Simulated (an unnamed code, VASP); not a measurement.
# Sc: VASP beside the unnamed code

```
Sc
1.0
     2.27594    2.27594    0.00000
    -2.27594    2.27594    0.00000
     0.00000    0.00000    4.55189
Sc
2
Direct
  0.00000 0.00000 0.00000
  0.50000 0.50000 0.50000
```

Alike in both runs: task single point; functional PBEsol; k mesh 13 × 13 × 9; occupations fermi-dirac, width 0.05 eV; no spin polarisation.

|  | VASP | unnamed code |
| --- | --- | --- |
| version | VASP 6.6.1 | unnamed code |
| potentials or method | VASP PAW PBE potentials, release 64 (Sc_sv), cutoff 520 eV | all-electron LAPW, scalar-relativistic |

|  | VASP | unnamed code | unnamed code less VASP |
| --- | --- | --- | --- |
| pressure (GPa) | 0.0 | 0.0 | 0.00 |

VASP's potentials were made for PBE, not for PBEsol. The unnamed code ran all-electron here, and VASP with PAW potentials.

Cost of the runs:

|  | VASP | unnamed code |
| --- | --- | --- |
| wall time | not given | 8 s |
| run on | 1 core | 2 threads |
| processor | Intel Xeon 6975P-C (Granite Rapids) | Arm Neoverse V1 |
| launch command | `mpirun -np 1 vasp_std > vasp.out` | `dft run input.yaml --threads 2 --pin off --max-ram 4096MiB --backend cpu --events-out ev --progress --plain --runs-dir out` |

Each run was timed once on a host shared with other jobs, which can slow it. A run may also have computed things that aren't shown. The unnamed code was a development build. These times show the scale of the cost.
